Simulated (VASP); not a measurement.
Crystal: B4PdRu2.

```
B Ru Pd
1.0
     4.22462    0.00000    0.00000
    -2.11231    3.65863    0.00000
     0.00000    0.00000    5.39773
B Ru Pd
4 2 1
Direct
  0.00000 0.00000 0.84261
  0.00000 0.00000 0.15739
  0.33333 0.66667 0.00000
  0.66667 0.33333 0.00000
  0.33333 0.66667 0.50000
  0.66667 0.33333 0.50000
  0.00000 0.00000 0.50000
```

The cell was generated, and may not be a known phase.

| Item | Value |
| --- | --- |
| Program | VASP 6.6.1 |
| Task | relaxation of cell and atoms |
| Functional | PBE |
| Potentials or basis | VASP PAW PBE potentials, release 64 (B, Ru_pv, Pd) |
| Cutoff | 500 eV |
| k mesh | 4 × 4 × 3 |
| Occupations | gaussian, width 0.2 eV |
| Spin | no spin polarisation |

At the start: pressure 20.5 GPa; volume 11.92 Å³/atom.

**Question.** How do energy, volume and symmetry change on relaxing?

**Answer.** Over 10 steps the energy falls by 176.7 meV/atom and the volume is 13.09 Å³/atom (+9.8 %); space group P6/mmm (No. 191, to 0.1 Å) before and after.

The path:
| step | energy change (eV) | largest force (eV/Å) | pressure (GPa) | volume (Å³) |
| --- | --- | --- | --- | --- |
| 1 | 0.0000 | 5.2404 | 20.54 | 83.43 |
| 2 | 2.5435 | 23.1798 | -5.61 | 103.03 |
| 3 | -1.0987 | 1.6014 | 0.65 | 90.99 |
| 4 | -1.1036 | 1.0927 | 1.44 | 90.52 |
| 5 | -1.2126 | 1.0782 | -2.00 | 92.76 |
| 6 | -1.2184 | 0.6597 | -1.53 | 92.35 |
| 7 | -1.2167 | 1.0245 | 0.39 | 91.58 |
| 8 | -1.2363 | 0.0993 | -0.66 | 91.97 |
| 9 | -1.2367 | 0.1532 | 0.35 | 91.40 |
| 10 | -1.2372 | 0.0439 | -0.09 | 91.65 |

Final structure:
```yaml
crystal:
  lattice:
    - [4.47929, 0.00000, 0.00000]
    - [-2.23965, 3.87918, 0.00000]
    - [0.00000, 0.00000, 5.27426]
  atoms:
    - { symbol: B, position: [0.00000, 0.00000, 0.85672] }
    - { symbol: B, position: [0.00000, 0.00000, 0.14328] }
    - { symbol: B, position: [0.33333, 0.66667, 0.00000] }
    - { symbol: B, position: [0.66667, 0.33333, 0.00000] }
    - { symbol: Ru, position: [0.33333, 0.66667, 0.50000] }
    - { symbol: Ru, position: [0.66667, 0.33333, 0.50000] }
    - { symbol: Pd, position: [0.00000, 0.00000, 0.50000] }
```

Caveat: the k points lie up to 0.40 Å⁻¹ apart in the final cell, too coarse for converged energies and pressures of a metal; the highest band is partly filled, so the run has too few bands; the relaxation stopped at a loose force limit of 0.08 eV/Å, so its end isn't a converged minimum.

The PBE cell relaxation behind this (7 atoms in its input) took 3.5 min of wall time on one MPI rank of Intel Xeon 8481C. Command: `mpirun -np 1 vasp_std > vasp.out`. The host was shared with other jobs.
